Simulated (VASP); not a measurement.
# CdSnO2 (P1) in VASP: single point with PBE

Aim: the single point of CdSnO2 with PBE.

All numbers are computed with VASP 6.6.1; they aren't measurements. Logs are shortened: lines on timing, memory, paths and dates and some standing lists are left out, and cuts for length are marked.

**1. The cell of the first run**

The typed cell holds 8 atoms: a = 3.511 Å, b = 5.712 Å, c = 7.776 Å, α = 80.86°, β = 89.87°, γ = 89.90°.

**2. Single point, PBE**

INCAR reads:

```
ALGO     = Normal         # electronic algorithm
EDIFF    = 1E-6           # SCF threshold, eV
ENCUT    = 520            # plane-wave cutoff, eV
GGA      = PE             # functional
ISIF     = 2              # what is computed and relaxed
ISMEAR   = 0              # smearing method
LASPH    = True           # aspherical terms in the spheres
LCHARG   = True           # write CHGCAR
LELF     = True           # ELF
LREAL    = False          # projectors in reciprocal space
LVHAR    = True         
LWAVE    = False          # write WAVECAR
NBANDS   = 48             # bands
NELM     = 60             # most SCF steps
PREC     = Accurate       # precision mode
SIGMA    = 0.1            # smearing width, eV
```

KPOINTS reads:

```
k-points
0
Gamma
  6 4 4
```

POSCAR reads:

```
CdSnO2
1.0
    3.5106858020     -0.0481311648     -0.0154109521
    0.0889899077      5.7056450399      0.2538544972
    0.0641353861      0.8917715532      7.7245581363
Cd Sn O
2 2 4
Direct
    0.4997708232      0.4685507969      0.3851635621
    0.0002330437      0.0313132707      0.6149063409
    0.4982233897      0.4859392282      0.8414008259
    1.0018904906      1.0140056101      0.1586899682
   -0.0017156485      0.6590490721      0.7137875491
    0.4993360230      0.2541985814      0.6605184840
    0.5015798863      0.8409974180      0.2863643551
    1.0006819919      0.2459460224      0.3391689145
```

Potentials or basis: VASP PAW PBE potentials, release 64 (Cd, Sn_d, O).

Run with:

```bash
cat potpaw_PBE.64/Cd/POTCAR potpaw_PBE.64/Sn_d/POTCAR potpaw_PBE.64/O/POTCAR > POTCAR
mpirun -np 1 vasp_std > vasp.out
```

OUTCAR:

```text
EDIFF = 1E-6
   ENCUT = 520
   GGA = PE
   ISIF = 2
   ISMEAR = 0
   LASPH = True
   LREAL = False
   NELM = 60
   PREC = Accurate

 ion  position               nearest neighbor table
   1  0.500  0.469  0.385-   7 2.14   8 2.23   8 2.23   6 2.29   2 3.33   2 3.33   3 3.56   4 3.76
                             4 3.77
   2  0.000  0.031  0.615-   5 2.14   6 2.23   6 2.23   8 2.29   1 3.33   1 3.33   4 3.56   3 3.76
                             3 3.76
   3  0.498  0.486  0.841-   6 2.08   5 2.18   5 2.18   1 3.56   2 3.76   2 3.76
   4  0.002  0.014  0.159-   8 2.08   7 2.18   7 2.18   2 3.56   1 3.76   1 3.77
   5  0.998  0.659  0.714-   2 2.14   3 2.18   3 2.18
   6  0.499  0.254  0.661-   3 2.08   2 2.23   2 2.23   1 2.29
   7  0.502  0.841  0.286-   1 2.14   4 2.18   4 2.18
   8  0.001  0.246  0.339-   4 2.08   1 2.23   1 2.23   2 2.29

  LATTYP: Found a triclinic cell.
 ALAT       =     7.7761281016
 B/A-ratio  =     0.7345535784
 C/A-ratio  =     0.4515164230
 COS(alpha) =     0.0016895553
 COS(beta)  =     0.0023146118
 COS(gamma) =     0.1588296326

  Lattice vectors:

 A1 = (  -0.0641353861,  -0.8917715532,  -7.7245581363)
 A2 = (  -0.0889899077,  -5.7056450399,  -0.2538544972)
 A3 = (  -3.5106858020,   0.0481311648,   0.0154109521)

Analysis of symmetry for initial positions (statically):
=====================================================================
 Subroutine PRICEL returns:
 Original cell was already a primitive cell.

 Routine SETGRP: Setting up the symmetry group for a
 triclinic supercell.

 Subroutine GETGRP returns: Found  1 space group operations
 (whereof  1 operations were pure point group operations)
 out of a pool of  2 trial point group operations.

The static configuration has the point symmetry C_1 .

Analysis of symmetry for dynamics (positions and initial velocities):
=====================================================================
 Subroutine PRICEL returns:
 Original cell was already a primitive cell.

 Routine SETGRP: Setting up the symmetry group for a
 triclinic supercell.

 Subroutine GETGRP returns: Found  1 space group operations
 (whereof  1 operations were pure point group operations)
 out of a pool of  2 trial point group operations.

The dynamic configuration has the point symmetry C_1 .

 Subroutine INISYM returns: Found  1 space group operations
 (whereof  1 operations are pure point group operations),
 and found     1 'primitive' translations

----------------------------------------------------------------------------------------

                                     Primitive cell

  volume of cell :     153.9705

  direct lattice vectors                    reciprocal lattice vectors
     3.510685802 -0.048131165 -0.015410952     0.284776701 -0.004358801 -0.001861234
     0.088989908  5.705645040  0.253854497     0.002325439  0.176134310 -0.020353360
     0.064135386  0.891771553  7.724558136     0.000491725 -0.005797051  0.130122408

  length of vectors
     3.511049545  5.711982723  7.776128102     0.284816139  0.177321634  0.130252404

  position of ions in fractional coordinates (direct lattice)
     0.499770823  0.468550797  0.385163562
     0.000233044  0.031313271  0.614906341
     0.498223390  0.485939228  0.841400826
     0.001890491  0.014005610  0.158689968
     0.998284351  0.659049072  0.713787549
     0.499336023  0.254198581  0.660518484
     0.501579886  0.840997418  0.286364355
     0.000681992  0.245946022  0.339168915

  ion indices of the primitive-cell ions
   primitive index   ion index
                 1           1
                 2           2
                 3           3
                 4           4
                 5           5
                 6           6
                 7           7
                 8           8

----------------------------------------------------------------------------------------

 KPOINTS: k-points

Automatic generation of k-mesh.
 Grid dimensions read from file:
 generate k-points for:    6    4    4

 Generating k-lattice:

  Cartesian coordinates                     Fractional coordinates (reciprocal lattice)
     0.047462784 -0.000726467 -0.000310206     0.166666667 -0.000000000 -0.000000000
     0.000581360  0.044033577 -0.005088340     0.000000000  0.250000000 -0.000000000
     0.000122931 -0.001449263  0.032530602     0.000000000  0.000000000  0.250000000

  Length of vectors
     0.047469356  0.044330409  0.032563101

  Shift w.r.t. Gamma in fractional coordinates (k-lattice)
     0.000000000  0.000000000  0.000000000

 Subroutine IBZKPT returns following result:
 ===========================================

 Found     52 irreducible k-points:

 Following reciprocal coordinates:
            Coordinates               Weight
  0.000000  0.000000  0.000000      1.000000
  0.166667  0.000000  0.000000      2.000000
  0.333333  0.000000  0.000000      2.000000
  0.500000  0.000000  0.000000      1.000000
  0.000000  0.250000  0.000000      2.000000
  0.166667  0.250000  0.000000      2.000000
[... 16 lines left out ...]
  0.333333  0.250000  0.250000      2.000000
  0.500000  0.250000  0.250000      2.000000
 [... further k-points ...]
   k-points           NKPTS =     52   k-points in BZ     NKDIM =     52   number of bands    NBANDS=     48
   number of dos      NEDOS =    301   number of ions     NIONS =      8
   total plane-waves  NPLWV =  70560
   dimension x,y,z NGX =    28 NGY =   42 NGZ =   60
   dimension x,y,z NGXF=    56 NGYF=   84 NGZF=  120
   ions per type =               2   2   4
   NGX,Y,Z   is equivalent  to a cutoff of  13.26, 12.22, 12.83 a.u.
   NGXF,Y,Z  is equivalent  to a cutoff of  26.52, 24.45, 25.65 a.u.
 SYSTEM =  unknown system
   PREC   = accura    normal or accurate (medium, high low for compatibility)
   ISTART =      0    job   : 0-new  1-cont  2-samecut
   ICHARG =      2    charge: 1-file 2-atom 10-const
   ISPIN  =      1    spin polarized calculation?
   LNONCOLLINEAR =      F non collinear calculations
   LSORBIT =      F    spin-orbit coupling
   LASPH  =      T    aspherical Exc in radial PAW
   ENCUT  =  520.0 eV  38.22 Ry    6.18 a.u.   6.53 10.62 14.46*2*pi/ulx,y,z
   NELM   =     60;   NELMIN=  2; NELMDL= -5     # of ELM steps
   EDIFF  = 0.1E-05   stopping-criterion for ELM
   LREAL  =      F    real-space projection
   EDIFFG = 0.1E-04   stopping-criterion for IOM
   NSW    =      0    number of steps for IOM
   IBRION =     -1    ionic relax: 0-MD 1-quasi-New 2-CG
   NFREE  =      0    steps in history (QN), initial steepest desc. (CG)
   ISIF   =      2    stress and relaxation
   ISYM   =      2    0-nonsym 1-usesym 2-fastsym
   POTIM  = 0.5000    time-step for ionic-motion
   TEBEG  =    0.0;   TEEND  =   0.0 temperature during run
   PSTRESS=    0.0 pullay stress
   NELECT =      76.0000    total number of electrons
   NUPDOWN=      -1.0000    fix difference up-down
   EMIN   =  10.00;   EMAX   =-10.00  energy-range for DOS
   EFERMI =   0.00;   METHOD = LEGACY
   ISMEAR =     0;   SIGMA  =   0.10  broadening in eV -4-tet -1-fermi 0-gaus
   EFERMI_NEDOS =   21; number of points for ismear=-14 and -15
   IALGO  =     38    algorithm
   IMIX   =      4    mixing-type and parameters
     AMIX     =   0.40;   BMIX     =  1.00
     AMIX_MAG =   1.60;   BMIX_MAG =  1.00
  volume/ion in A,a.u.               =      19.25       129.88
  Fermi-wavevector in a.u.,A,eV,Ry     =   1.293799  2.444926 22.775014  1.673916
  Thomas-Fermi vector in A             =   2.425422
   LORBIT       =      0    0 simple, 1 ext, 2 COOP (PROOUT), +10 PAW based schemes
   GGA     = PE    functional components
   LHFCALC =     F    Hartree Fock is set to
   AEXX    =    0.0000 exact exchange contribution
   IVDW    =     0    specifies the selected vdW correction
   LEPSILON=     F    determine dielectric tensor
   LRPA    =     F    only Hartree local field effects (RPA)
 non-spin polarized calculation
 Gauss-broadening in eV      SIGMA  =   0.10
  energy-cutoff  :      520.00
  volume of cell :      153.97
 maximum number of plane-waves:      4171
 NGX is ok and might be reduce to    28
   NGX = 13   NGY = 21   NGZ = 29

 number of electron      76.0000016 magnetization

 Free energy of the ion-electron system (eV)
  ---------------------------------------------------
  ext. energy  EPLUGINS =         0.00000000
  ---------------------------------------------------
  free energy    TOTEN  =       -37.87673168 eV

  energy without entropy =      -37.87673168  energy(sigma->0) =      -37.87673168

 E-fermi :   3.2023     XC(G=0):  -9.4901

 val. band max:        2.7073965721   @ k =   0.1667   0.0000   0.0000
 cond. band min:       3.8524543559   @ k =   0.0000   0.2500   0.5000
 fundamental gap:      1.1450577838
 Fermi energy:         3.2022503940

 k-point     1 :       0.0000    0.0000    0.0000
  band No.  band energies     occupation
      1     -18.0945      2.00000
      2     -18.0876      2.00000
      3     -17.8679      2.00000
      4     -17.8574      2.00000
      5     -17.8463      2.00000
      6     -17.8289      2.00000
[... 40 lines left out ...]
     47      10.0186      0.00000
     48      11.1830      0.00000

 k-point     2 :       0.1667    0.0000    0.0000
  band No.  band energies     occupation
      1     -18.0791      2.00000
      2     -18.0770      2.00000
      3     -17.8966      2.00000
      4     -17.8876      2.00000
      5     -17.8408      2.00000
      6     -17.8314      2.00000
[... 40 lines left out ...]
     47      10.2447      0.00000
     48      10.3707      0.00000

 k-point     3 :       0.3333    0.0000    0.0000
  band No.  band energies     occupation
      1     -18.0829      2.00000
      2     -18.0711      2.00000
      3     -17.9597      2.00000
      4     -17.9408      2.00000
      5     -17.8105      2.00000
      6     -17.8045      2.00000
[... 1060 lines left out ...]
     47       9.6905      0.00000
     48      10.1889      0.00000

 k-point    24 :       0.5000    0.2500    0.2500
  band No.  band energies     occupation
      1     -18.0968      2.00000
      2     -18.0940      2.00000
      3     -17.9624      2.00000
      4     -17.9611      2.00000
      5     -17.7944      2.00000
      6     -17.7913      2.00000
[... 40 lines left out ...]
     47       9.6692      0.00000
     48       9.6839      0.00000

 [... further k-points ...]

------------------------ aborting loop because EDIFF is reached ----------------------------------------

  FORCE on cell =-STRESS in cart. coord.  units (eV):
  Direction    XX          YY          ZZ          XY          YZ          ZX
  --------------------------------------------------------------------------------------
  -------------------------------------------------------------------------------------
  Total        0.4778931      0.6895774      0.5937919     -0.0106092     -0.0748990     -0.0154918
  in kB        4.9728326      7.1755659      6.1788460     -0.1103962     -0.7793796     -0.1612040
  external PRESSURE =       6.1090815 kB  Pullay stress =       0.0000000 kB

 VOLUME and BASIS-vectors are now :
 -----------------------------------------------------------------------------
  energy-cutoff  :      520.00
  volume of cell :      153.97
      direct lattice vectors                 reciprocal lattice vectors
     3.510685802 -0.048131165 -0.015410952     0.284776701 -0.004358801 -0.001861234
     0.088989908  5.705645040  0.253854497     0.002325439  0.176134310 -0.020353360
     0.064135386  0.891771553  7.724558136     0.000491725 -0.005797051  0.130122408

 POSITION                                       TOTAL-FORCE (eV/Angst)
 -----------------------------------------------------------------------------------
      1.82094      2.99281      3.08646         0.001869      0.001224      0.002215
      0.04304      0.72701      4.75783        -0.001318      0.010993     -0.013408
      1.84631      3.49895      6.61513        -0.001575     -0.002401      0.073027
      0.01806      0.22134      1.22934        -0.002822     -0.006286     -0.083838
      3.60909      4.34879      5.66561         0.005948     -0.069479      0.011943
      1.81800      2.01536      5.15905        -0.000640      0.016997      0.043017
      1.85410      5.02966      2.41780        -0.001721      0.063866     -0.008982
      0.04603      1.70571      2.68235         0.000260     -0.014914     -0.023973
 -----------------------------------------------------------------------------------
    total drift:                               -0.000009     -0.000037     -0.000049

  FREE ENERGIE OF THE ION-ELECTRON SYSTEM (eV)
  ---------------------------------------------------
  free  energy   TOTEN  =       -37.8767316753 eV

  energy  without entropy=      -37.8767316753  energy(sigma->0) =      -37.87673168
```

Wall time 7.2 min (1 thread of Intel Xeon Platinum 8259CL at 2.50GHz (Skylake/Cascade Lake), shared host); peak memory 0.46 GiB.

What came out:

* Free energy: -37.8767 eV
* Pressure: 0.6 GPa
* Largest force: 0.084 eV/Å
* Band gap on the k mesh: 1.15 eV (least direct gap 1.50 eV)

Forces on the atoms (eV/Å):
```
Cd   0.002  0.001  0.002
Cd  -0.001  0.011 -0.013
Sn  -0.002 -0.002  0.073
Sn  -0.003 -0.006 -0.084
O    0.006 -0.069  0.012
O   -0.001  0.017  0.043
O   -0.002  0.064 -0.009
O    0.000 -0.015 -0.024
```

Caveat: spin-orbit coupling is left out, which moves the levels of the heavy elements.
